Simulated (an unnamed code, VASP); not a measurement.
One calculation of Cs2AgBiBr6, two programs

```xyz
10
Lattice="0.0000 5.5372 5.5372 5.5372 0.0000 5.5372 5.5372 5.5372 0.0000" Properties=species:S:1:pos:R:3 pbc="T T T"
Cs    2.7686    2.7686    2.7686
Cs    8.3058    8.3058    8.3058
Ag    5.5372    5.5372    5.5372
Bi    0.0000    0.0000    0.0000
Br    5.5372    2.8197    5.5372
Br    8.2546    5.5372    5.5372
Br    5.5372    8.2546    5.5372
Br    2.8197    5.5372    5.5372
Br    5.5372    5.5372    2.8197
Br    5.5372    5.5372    8.2546
```

Alike in both runs: functional PBEsol; k mesh 4 × 4 × 4; occupations gaussian, width 0.02 eV; no spin polarisation.

The unnamed code relaxed the structure, and its values are those at the end. VASP's run is a single point on that final structure, the one shown.

```csv
,VASP,unnamed code
version,VASP 6.6.1,unnamed code
potentials or method,"VASP PAW PBE potentials, release 64 (Cs_sv, Ag, Bi_d, Br)","scalar-relativistic, plane waves, PAW"
plane-wave cutoff (eV),520,420
valence electrons in the cell,86,94
```

|  | VASP | unnamed code | unnamed code less VASP |
| --- | --- | --- | --- |
| gap on the k mesh at the Fermi level (eV) | 1.04 | 1.04 | -0.003 |
| least direct gap on the mesh (eV) | 2.34 | 2.33 | -0.003 |
| pressure (GPa) | 0.9 | 0.9 | -0.01 |

VASP's potentials were made for PBE, not for PBEsol. The functional is the same, so the differences come from potentials, cutoffs and numerics. VASP's potentials hold 86 valence electrons a cell and the unnamed code's 94, so a difference there can come from the potentials and not from the codes. The unnamed code's warnings: stress scf threshold loose.

Spin-orbit coupling is off throughout.

Time and hardware:

|  | unnamed code | VASP |
| --- | --- | --- |
| wall time | 14 s | not given |
| run on | 2 threads | 1 core |
| processor | Arm Neoverse V2 | virtual AMD Turin |
| launch command | `dft run input.yaml --threads 2 --pin off --max-ram 5120MiB --backend cpu --events-out ev --progress --plain --runs-dir out` | `mpirun -np 1 vasp_std > vasp.out` |

Each run was timed once on a host shared with other jobs, which can slow it. The unnamed code's time covers its whole relaxation, of 3 steps. The unnamed code was a development build. These times show the scale of the cost.
